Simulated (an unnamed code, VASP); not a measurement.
**One calculation of MgC3, two programs**

```
CELL_PARAMETERS angstrom
3.26650 0.00000 0.00000
0.00000 3.26650 0.00000
0.00000 0.00000 3.26650
ATOMIC_POSITIONS crystal
Mg 0.00000 0.00000 0.00000
C 0.00000 0.50000 0.50000
C 0.50000 0.00000 0.50000
C 0.50000 0.50000 0.00000
```

Alike in both runs: functional PBE; k mesh 6 × 6 × 6; occupations gaussian, width 0.1 eV; no spin polarisation.

The unnamed code relaxed the structure, and its values are those at the end. VASP's run is a single point on that final structure, the one shown.

|  | VASP | unnamed code |
| --- | --- | --- |
| version | VASP 6.6.1 | unnamed code |
| potentials or method | VASP PAW PBE potentials, release 64 (Mg, C) | scalar-relativistic, plane waves, PAW |
| plane-wave cutoff (eV) | 520 | 420 |
| valence electrons in the cell | 14 | 22 |

The unnamed code gave:

```
gap on the k mesh at the Fermi level (eV) : none
pressure (GPa)                            : -0.2
```

Task: Which values does VASP return?

Result: gap on the k mesh at the Fermi level (eV): none; pressure (GPa): -0.5.

A gap of «none» marks a metal or a gap that the smearing closes. VASP's potentials hold 14 valence electrons a cell and the unnamed code's 22, so a difference there can come from the potentials and not from the codes.

Cost of the runs:

|  | unnamed code | VASP |
| --- | --- | --- |
| wall time | 5.9 s | not given |
| run on | 1 thread | 1 core |
| processor | Intel Xeon Platinum 8259CL (Skylake/Cascade Lake) | Intel Xeon 8481C |
| launch command | `dft run input.yaml --threads 1 --pin off --max-ram 2560MiB --backend cpu --events-out ev --progress --plain --runs-dir out` | `mpirun -np 1 vasp_std > vasp.out` |

Each run was timed once on a host shared with other jobs, which can slow it. The unnamed code's time covers its whole relaxation, of 5 steps. The unnamed code was a development build. These times show the scale of the cost.
